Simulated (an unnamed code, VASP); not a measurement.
**Two plane-wave programs on Ir**

```
CELL_PARAMETERS angstrom
0.00000 1.91503 1.91503
1.91503 0.00000 1.91503
1.91503 1.91503 0.00000
ATOMIC_POSITIONS crystal
Ir 0.00000 0.00000 0.00000
```

Alike in both runs: functional PBEsol; k mesh 18 × 18 × 18; occupations gaussian, width 0.1 eV; no spin polarisation.

The unnamed code relaxed the structure, and its values are those at the end. VASP's run is a single point on that final structure, the one shown.

|  | VASP | unnamed code |
| --- | --- | --- |
| version | VASP 6.6.1 | unnamed code |
| potentials or method | VASP PAW PBE potentials, release 64 (Ir_sv_GW) | scalar-relativistic, plane waves, PAW |
| plane-wave cutoff (eV) | 560 | 420 |
| valence electrons in the cell | 17 | 17 |

VASP gave:

- gap on the k mesh at the Fermi level (eV): none
- pressure (GPa): -1.9

Problem. Estimate the unnamed code's values.

Solution. gap on the k mesh at the Fermi level (eV): none; pressure (GPa): 0.0.

VASP's potentials were made for PBE, not for PBEsol, and the unnamed code warns of the same on its side. A gap of «none» marks a metal or a gap that the smearing closes. The functional is the same, so the differences come from potentials, cutoffs and numerics.

Spin-orbit coupling is off throughout.

Cost of the runs:

- unnamed code: 3.6 s of wall time on 2 threads of an AMD EPYC 7R13 (Zen 3), started by `dft run input.yaml --threads 2 --pin off --max-ram 32768MiB --backend cpu --events-out ev --progress --plain --runs-dir out`.

Each run was timed once on a host shared with other jobs, which can slow it. The unnamed code's time covers its whole relaxation, of 4 steps. The unnamed code was a development build.
